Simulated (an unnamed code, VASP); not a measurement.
**One calculation of CdS, two programs**

File POSCAR:

```
CdS
1.0
    0.0000000000      2.8866343679      2.8866343679
    2.8866343679      0.0000000000      2.8866343679
    2.8866343679      2.8866343679      0.0000000000
Cd S
1 1
Direct
    0.0000000000      0.0000000000      0.0000000000
    0.7500000000      0.7500000000      0.7500000000
```

INCAR.step1

```
ALGO = Normal
EDIFF = 1E-5
EDIFFG = -0.005
ENCUT = 550
GGA = PE
GGA_COMPAT = F
IBRION = 2
ISIF = 3
ISMEAR = 0
LASPH = T
LCHARG = F
LREAL = F
LWAVE = T
NELM = 120
NELMIN = 4
NSW = 100
PREC = Accurate
SIGMA = 0.02
```

INCAR.step2

```
ALGO = Normal
EDIFF = 1E-7
EDIFFG = -0.01
ENCUT = 550
GGA_COMPAT = F
IBRION = 2
ISIF = 3
ISMEAR = 0
ISTART = 1
LASPH = T
LCHARG = F
LMIXTAU = T
LREAL = F
LWAVE = F
METAGGA = R2SCAN
NELM = 120
NELMIN = 4
NSW = 80
PREC = Accurate
SIGMA = 0.02
```

The input KPOINTS:

```
k-points
0
Gamma
  8 8 8
```

Input for the unnamed code:

```yaml
crystal:
  lattice:
    - [0.0, 2.8866343679, 2.8866343679]
    - [2.8866343679, 0.0, 2.8866343679]
    - [2.8866343679, 2.8866343679, 0.0]
  atoms:
    - { symbol: Cd, position: [0.0, 0.0, 0.0] }
    - { symbol: S, position: [0.75, 0.75, 0.75] }
basis:
  ecutwfc: 500
kpoints:
  mp_grid: { grid: [8, 8, 8] }
hamiltonian:
  xc: r2scan
scf:
  occupations: { method: gaussian, width: 0.02 }
output:
  forces: true
  stress: true
  eigenvalues: true
relax:
  adjacent_minimum: "off"
  f_tol: 0.01
  max_steps: 60
  cell: { stress_tol: 0.1 }
```

Alike in both runs: task relaxation of cell and atoms; functional r2SCAN; k mesh 8 × 8 × 8; occupations gaussian, width 0.02 eV; no spin polarisation.

|  | VASP | unnamed code |
| --- | --- | --- |
| version | VASP 6.6.1 | unnamed code |
| potentials or method | VASP PAW PBE potentials, release 64 (Cd, S) | scalar-relativistic, plane waves, PAW |
| plane-wave cutoff (eV) | 550 | 500 |
| valence electrons in the cell | 18 | 26 |

```tsv
	VASP	unnamed code	unnamed code less VASP
gap on the k mesh at the Fermi level, each at its own relaxed structure (eV)	1.53	1.55	+0.018
relaxed volume (Å³/atom)	25.51	25.35	-0.154
relaxed length of the cell vector where the two differ most in proportion (Å)	4.163	4.155	-0.0084
```

VASP's potentials were made for PBE, not for r2SCAN. VASP's potentials hold 18 valence electrons a cell and the unnamed code's 26, so a difference there can come from the potentials and not from the codes.

Time and hardware:

|  | unnamed code | VASP |
| --- | --- | --- |
| wall time | 5.8 s | not given |
| run on | 1 thread | 1 core |
| processor | AMD EPYC 9R45 (Zen 5) | virtual AMD Turin |
| launch command | `dft run input.yaml --threads 1 --pin off --max-ram 2560MiB --backend cpu --events-out ev --progress --plain --runs-dir out` | `mpirun -np 1 vasp_std > vasp.out` |

Each time is that of a single run on a host shared with other jobs, which can slow it. The unnamed code's time covers its whole relaxation, of 3 steps. The unnamed code was a development build. These times show the scale of the cost.
